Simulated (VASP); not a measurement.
**InAs: single point with PBEsol**

Crystal: InAs.

```
CELL_PARAMETERS angstrom
3.04367 -3.04367 0.00000
0.00000 3.04367 -3.04367
6.08734 6.08734 6.08734
ATOMIC_POSITIONS crystal
In 0.00000 0.00000 0.00000
In 0.33333 0.66667 0.33333
In 0.66667 0.33333 0.66667
As 0.00000 0.00000 0.25000
As 0.33333 0.66667 0.58333
As 0.66667 0.33333 0.91667
```

* Program: VASP 6.6.1
* Task: single point
* Functional: PBEsol
* Potentials or basis: VASP PAW PBE potentials, release 64 (In_d, As)
* Cutoff: 400 eV
* k mesh: 6 × 6 × 3
* Occupations: fermi-dirac, width 0.05 eV
* Spin: no spin polarisation

```json
{
 "Pressure": "0.1 GPa",
 "Band gap on the k mesh": "zero (filled and empty bands touch)"
}
```

Forces on the atoms (eV/Å):
```
In  -0.001 -0.001 -0.001
In  -0.001 -0.001 -0.001
In  -0.001 -0.001 -0.001
As   0.001  0.001  0.001
As   0.001  0.001  0.001
As   0.001  0.001  0.001
```

Levels at points of the mesh, in eV from the Fermi level:
```tsv
k point	band 25	band 26	band 27	band 28	band 29	band 30
(0.00, 0.00, 0.00)	-0.43	-0.04	-0.04	-0.04	0.94	0.94
(0.50, 0.00, 0.00)	-2.26	-1.42	-1.42	1.43	1.93	2.06
```

It took 80 s on 1 thread of AMD EPYC 9R45 (Zen 5), on a shared host, peak memory 0.2 GiB.

Caveat: the PAW data sets were made with another functional, which shifts forces and pressure a little; spin-orbit coupling is left out, which moves the levels of the heavy elements.
